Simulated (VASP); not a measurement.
# ScAl3N4 (P1) in VASP: notebook, part 2 of 2

VASP 6.6.1.

### 3 Single point, r2SCAN (atoms moved along the polar distortion)

Input file POSCAR:

```
ScAl3N4
1.0
    4.8312459312     -2.7870815656     -0.0047364686
   -3.2259568634     -0.0174676097     -4.9425476815
    3.2583033716      5.6390760687     -0.0013518177
Sc Al N
2 6 8
Direct
    0.3527486540      0.0418880742      0.0052125540
    0.9423197540      0.5346303814      0.1354233127
    0.8327735358      0.0099533744      0.2578683476
    0.3431450835      0.0186036690      0.5094624804
    0.8469520990      0.0198502215      0.7488138598
    0.4187690450      0.5116695954      0.3877317096
    0.9260123048      0.5162829026      0.6287869100
    0.4272001623      0.5268781486      0.8723383673
    0.6032318699      0.5828850579      0.1482294529
    0.1432282072      0.6016356665      0.4171437870
    0.6387057628      0.5987781343      0.6464988687
    0.1375093529      0.5999978464      0.8852714787
    0.7354511719      0.0895505111      0.0223867765
    0.1999377919      0.0851577772      0.2863952777
    0.7105655643      0.0960137626      0.5236471498
    0.2134496408      0.1102248769      0.7607896674
```

Input file INCAR.step1:

```
  PREC = Accurate
  ENCUT = 520
  ISMEAR = 0
  SIGMA = 0.01
  LREAL = Auto
  LASPH = True
  NELM = 100
  NBANDS = 54
  GGA = PE
  ALGO = Normal
  EDIFF = 1E-4
  LWAVE = True
  LCHARG = False
  KPAR = 4
```

Input file INCAR.step2:

```
  PREC = Accurate
  ENCUT = 520
  EDIFF = 1E-6
  ISMEAR = 0
  SIGMA = 0.01
  LREAL = Auto
  LASPH = True
  NELM = 100
  ALGO = Normal
  ISIF = 2
  LWAVE = False
  LCHARG = False
  METAGGA = R2SCAN
  LMIXTAU = True
  NBANDS = 54
  ISTART = 1
  KPAR = 4
```

Input file KPOINTS:

```
Automatic mesh
0
Gamma
  6 6 6
```

Potentials or basis: VASP PAW PBE potentials, release 64 (Sc_sv, Al, N).

Started as:

```console
> cat potpaw_PBE.64/Sc_sv/POTCAR potpaw_PBE.64/Al/POTCAR potpaw_PBE.64/N/POTCAR > POTCAR
> cp INCAR.step1 INCAR
> mpirun -np 4 vasp_std > vasp.out
> cp INCAR.step2 INCAR
> mpirun -np 4 vasp_std > vasp.out
```

OUTCAR:

```text
PREC = Accurate
   ENCUT = 520
   EDIFF = 1E-6
   ISMEAR = 0
   LREAL = Auto
   LASPH = True
   NELM = 100
   ISIF = 2
   METAGGA = R2SCAN
   ISTART = 1

 ion  position               nearest neighbor table
   1  0.353  0.042  0.005-  16 1.99  13 2.02  14 2.02  12 2.19   6 3.04   8 3.06   2 3.10   2 3.14
                             8 3.15   7 3.19   4 3.19   5 3.21   3 3.25   5 3.26   3 3.29   4 3.32
   2  0.942  0.535  0.135-  12 1.98  10 1.99   9 2.04  13 2.20   4 3.04   3 3.04   1 3.10   1 3.14
                             5 3.18   3 3.19   6 3.20   8 3.21   7 3.24   7 3.27   6 3.31   8 3.32
   3  0.833  0.010  0.258-  13 1.87  14 1.88  15 1.89   9 2.11   2 3.04   8 3.09   7 3.10   6 3.11
                             6 3.11   5 3.18   2 3.19   4 3.20   1 3.25   4 3.26   1 3.29   5 3.33
   4  0.343  0.019  0.509-  16 1.84  15 1.87  14 1.87  10 2.06   2 3.04   6 3.06   7 3.09   8 3.09
                             7 3.09   6 3.10   5 3.18   1 3.19   3 3.20   5 3.21   3 3.26   1 3.32
   5  0.847  0.020  0.749-  16 1.85  13 1.89  15 1.90  11 2.08   7 3.07   8 3.08   7 3.10   6 3.10
                             8 3.10   4 3.18   2 3.18   3 3.18   1 3.21   4 3.21   1 3.26   3 3.33
   6  0.419  0.512  0.388-  10 1.84  11 1.88   9 1.90  14 2.11   1 3.04   4 3.06   5 3.10   4 3.10
                             3 3.11   3 3.11   8 3.13   7 3.17   2 3.20   7 3.22   2 3.31
   7  0.926  0.516  0.629-  12 1.85  10 1.85  11 1.88  15 2.08   5 3.07   4 3.09   4 3.09   3 3.10
[... 1558 lines left out ...]
 [bands above 52 left out]

------------------------ aborting loop because EDIFF is reached ----------------------------------------

  FORCE on cell =-STRESS in cart. coord.  units (eV):
  Direction    XX          YY          ZZ          XY          YZ          ZX
  --------------------------------------------------------------------------------------
  -------------------------------------------------------------------------------------
  Total        7.0478826      6.5535838    -10.0283090     -0.5166143      0.3712389     -0.0422934
  in kB       62.8602811     58.4516145    -89.4427953     -4.6076987      3.3110909     -0.3772164
  external PRESSURE =      10.6230334 kB  Pullay stress =       0.0000000 kB

 VOLUME and BASIS-vectors are now :
 -----------------------------------------------------------------------------
  energy-cutoff  :      520.00
  volume of cell :      179.64
      direct lattice vectors                 reciprocal lattice vectors
     4.831245931 -2.787081566 -0.004736469     0.155155174 -0.089674104 -0.100951481
    -3.225956863 -0.017467610 -4.942547681    -0.000169660  0.000049555 -0.202214246
     3.258303372  5.639076069 -0.001351818     0.076684045  0.133013248 -0.050521079

 POSITION                                       TOTAL-FORCE (eV/Angst)
 -----------------------------------------------------------------------------------
      1.58607     -0.95448     -0.20871        -0.021836      0.050223      0.662577
      3.26913     -1.87200     -2.64708        -0.024409      0.109952      0.612066
      4.83144     -0.86704     -0.05349         0.084201      0.067697      0.842924
      3.25779      1.91620     -0.09426        -0.105405     -0.050718      1.152373
      6.46766      1.86175     -0.10313        -0.113701     -0.038768      1.059514
      1.63590      1.01037     -2.53146         0.071873     -0.032616      0.844044
[... 8 lines left out ...]
      4.82938      0.97080     -0.47863         0.019173      0.032329     -1.112115
      3.15453      3.69332     -0.54683        -0.819141     -0.517617     -1.318165
 -----------------------------------------------------------------------------------
    total drift:                                0.006048     -0.002848     -0.006163

  FREE ENERGIE OF THE ION-ELECTRON SYSTEM (eV)
  ---------------------------------------------------
  free  energy   TOTEN  =      -162.2097624665 eV

  energy  without entropy=     -162.2097624665  energy(sigma->0) =     -162.20976247
```

Run time: 41 min. Hardware: 4 MPI ranks of Oxide Virtual Turin-like, shared host; peak memory 0.75 GiB.

Results:

| Item | Value |
| --- | --- |
| Free energy | -162.2098 eV |
| Pressure | 1.1 GPa |
| Largest force | 1.636 eV/Å |
| Band gap on the k mesh | 3.41 eV (least direct gap 3.71 eV) |

Forces in eV/Å, atoms in the order of the input:
```
Sc  -0.022  0.050  0.663
Sc  -0.024  0.110  0.612
Al   0.084  0.068  0.843
Al  -0.105 -0.051  1.152
Al  -0.114 -0.039  1.060
Al   0.072 -0.033  0.844
Al   0.058 -0.047  1.168
Al   0.024 -0.070  1.061
N   -0.910  0.497 -0.668
N    0.822  0.593 -1.250
N    0.039  0.041 -1.099
N   -0.067 -1.075 -0.706
N    0.867 -0.547 -0.539
N    0.077  0.987 -0.711
N    0.019  0.032 -1.112
N   -0.819 -0.518 -1.318
```

Levels at points of the mesh, in eV from the valence-band top:
| k point | band 36 | band 37 | band 38 | band 39 | band 40 | band 41 | band 42 | band 43 | band 44 | band 45 |
| --- | --- | --- | --- | --- | --- | --- | --- | --- | --- | --- |
| (0.00, 0.00, 0.00) | -1.37 | -1.26 | -1.02 | -0.90 | 0.00 | 3.71 | 4.11 | 4.32 | 4.60 | 4.87 |
| (0.50, 0.00, 0.00) | -1.40 | -1.02 | -0.97 | -0.82 | -0.70 | 4.20 | 4.40 | 4.57 | 4.86 | 5.39 |
| (0.00, 0.50, 0.00) | -1.50 | -1.38 | -1.14 | -0.89 | -0.83 | 3.92 | 4.19 | 4.49 | 5.02 | 5.34 |
| (0.50, 0.50, 0.00) | -1.24 | -1.02 | -0.87 | -0.86 | -0.71 | 4.20 | 4.38 | 4.67 | 4.83 | 5.14 |
| (0.00, 0.00, 0.50) | -1.21 | -1.06 | -0.98 | -0.55 | -0.43 | 4.19 | 4.54 | 4.74 | 5.02 | 5.12 |
| (0.50, 0.00, 0.50) | -1.21 | -1.05 | -0.89 | -0.77 | -0.71 | 4.19 | 4.43 | 4.63 | 5.12 | 5.30 |
| (0.00, 0.50, 0.50) | -1.44 | -1.42 | -1.26 | -1.18 | -1.04 | 3.61 | 3.75 | 4.93 | 5.00 | 5.56 |
| (0.50, 0.50, 0.50) | -1.16 | -1.01 | -0.99 | -0.77 | -0.72 | 4.19 | 4.48 | 4.72 | 4.91 | 5.22 |

Caveat: the cell differs from its parent crystal (atoms moved along the polar distortion); the stress differs along the axes, from -9 to 6 GPa; the PAW data sets were made with another functional, which shifts forces and pressure a little. A k mesh can miss the band edges.
